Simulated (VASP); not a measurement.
Runs of VASP 6.6.1 on Cd. The structure is that of space group P6_3/mmc (No. 194), or close to it. The cells are those of the table. 

```csv
cell,further INCAR settings,gap on the mesh (eV),pressure (GPa),largest force (eV/Å)
"a = 2.979, b = 3.012, c = 5.618 Å, angles 90.0, 90.0, 119.6°, 2 atoms",ALGO = Fast; EDIFF = 1e-07; NBANDS = 19,none,(a),0.01
"a = 2.979, b = 2.990, c = 5.618 Å, angles 90.0, 90.0, 119.9°, 2 atoms",ALGO = Fast; EDIFF = 1e-06; NBANDS = 19,none,(b),-
"a = 2.979, b = 3.024, c = 5.618 Å, angles 90.0, 90.0, 119.5°, 2 atoms",ALGO = Fast; EDIFF = 1e-06; NBANDS = 19,none,2.1,0.01
"a = 2.979, b = 2.934, c = 5.618 Å, angles 90.0, 90.0, 120.5°, 2 atoms",ALGO = Fast; EDIFF = 1e-06; NBANDS = 19,none,4.8,0.01
"a = 2.979, b = 2.957, c = 5.618 Å, angles 90.0, 90.0, 120.2°, 2 atoms",ALGO = Fast; EDIFF = 1e-06; NBANDS = 19,none,4.0,-
```

Alike in all rows: task single point; level PBE; potentials or basis VASP PAW PBE potentials, release 64 (Cd); no spin polarisation; k mesh 18 × 18 × 8; cutoff (eV) 520; smearing gaussian 0.15 eV.

Q: Estimate the missing entries.

A: (a) 2.3; (b) 2.9.

Caveats: the cell stands under pressure (at least some runs).

A k mesh can miss the band edges, and the runs leave out spin-orbit coupling on Cd.

A gap of «none» marks levels without a gap at the run's occupations.

Cost: 5 timed runs behind this (PBE single point; inputs of 2 atoms) needed 2.7 to 3.2 min of wall time each (median 3 min), on one MPI rank of Intel Xeon Platinum 8488C (Sapphire Rapids). Launch command: `mpirun -np 1 vasp_std > vasp.out`. The hosts were shared with other jobs, which can slow a run.
